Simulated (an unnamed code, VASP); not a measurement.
Two plane-wave programs on Sc2Al

```
CELL_PARAMETERS angstrom
4.89760 -0.03661 -0.05070
-2.48050 4.26137 0.01544
-0.06385 -0.01441 6.17475
ATOMIC_POSITIONS crystal
Sc 0.00114 0.97790 0.99941
Sc 0.02001 0.00552 0.49207
Sc 0.32847 0.67889 0.75677
Sc 0.66019 0.32984 0.26154
Al 0.32621 0.65744 0.24439
Al 0.66273 0.30650 0.73471
```

Change from the starting cell: kmesh displaced: [1, 1, 1] Gamma-centred.

Alike in both runs: task single point; functional PBEsol; k mesh 1 × 1 × 1; occupations gaussian, width 0.1 eV; no spin polarisation.

```csv
,VASP,unnamed code
version,VASP 6.6.1,unnamed code
potentials or method,"VASP PAW PBE potentials, release 64 (Sc_sv, Al), cutoff 520 eV","scalar-relativistic, plane waves, PAW"
valence electrons in the cell,50,50
```

```tsv
	VASP	unnamed code	unnamed code less VASP
gap on the k mesh at the Fermi level (eV)	0.04	0.04	+0.001
least direct gap on the mesh (eV)	0.04	0.04	+0.001
pressure (GPa)	-10.8	-10.8	-0.02
traceless stress, the component that is largest in VASP (GPa)	6.58	6.54	-0.040
rms of the force components (eV/Å)	0.473	0.471	-0.0016
```

VASP's potentials were made for PBE, not for PBEsol. Atom by atom the forces differ by 0.003 eV/Å (rms over components). The functional is the same, so the differences come from potentials, cutoffs and numerics.

The k mesh is coarse, so the values compare programs but aren't converged.

Time and hardware:

|  | VASP | unnamed code |
| --- | --- | --- |
| wall time | not given | 1.4 s |
| run on | 1 core | 1 thread |
| processor | Intel Xeon Platinum 8259CL (Skylake/Cascade Lake) | Intel Xeon Platinum 8259CL (Skylake/Cascade Lake) |
| launch command | `mpirun -np 1 vasp_gam > vasp.out` | `dft run input.yaml --threads 1 --pin off --max-ram 2560MiB --backend cpu --events-out ev --progress --plain --runs-dir out` |

Each time is that of a single run on a host shared with other jobs, which can slow it. A run may also have computed things that aren't shown. The unnamed code was a development build. These times show the scale of the cost.
